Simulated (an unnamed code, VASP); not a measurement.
**Two plane-wave programs on KTaO3**

```
CELL_PARAMETERS angstrom
3.98830 0.00000 0.00000
0.00000 3.98830 0.00000
0.00000 0.00000 3.98830
ATOMIC_POSITIONS crystal
K 0.50000 0.50000 0.50000
Ta 0.00000 0.00000 0.00000
O 0.46011 0.96011 0.94358
O 0.00000 0.50000 0.00000
O 0.00000 0.00000 0.50000
```

Alike in both runs: task single point; functional r2SCAN; k mesh 6 × 6 × 6; occupations gaussian, width 0.05 eV; no spin polarisation.

|  | VASP | unnamed code |
| --- | --- | --- |
| version | VASP 6.6.1 | unnamed code |
| potentials or method | VASP PAW PBE potentials, release 64 (K_sv, Ta_pv, O) | scalar-relativistic, plane waves, PAW |
| plane-wave cutoff (eV) | 520 | 500 |
| valence electrons in the cell | 38 | 40 |

VASP gave:

| Quantity | Value |
| --- | --- |
| gap on the k mesh at the Fermi level (eV) | 2.64 |
| least direct gap on the mesh (eV) | 3.35 |
| pressure (GPa) | 3.7 |
| traceless stress, the component that is largest in VASP (GPa) | 2.03 |
| rms of the force components (eV/Å) | 0.857 |

Problem. Which values does the unnamed code return?

Solution. gap on the k mesh at the Fermi level (eV): 2.67; least direct gap on the mesh (eV): 3.36; pressure (GPa): 2.6; traceless stress, the component that is largest in VASP (GPa): 1.81; rms of the force components (eV/Å): 0.827.

VASP's potentials were made for PBE, not for r2SCAN. Atom by atom the forces differ by 0.057 eV/Å (rms over components). The functional is the same, so the differences come from potentials, cutoffs and numerics. VASP's potentials hold 38 valence electrons a cell and the unnamed code's 40, so a difference there can come from the potentials and not from the codes.

Spin-orbit coupling is off throughout.

Run times:

- unnamed code: 44 s of wall time on 1 thread of an Arm Neoverse V1, started by `dft run input.yaml --threads 1 --pin off --max-ram 2560MiB --backend cpu --events-out ev --progress --plain --runs-dir out`.

Each run was timed once on a shared host, so it is rough. A time includes anything else that the run computed. The unnamed code was a development build. These times show the scale of the cost.
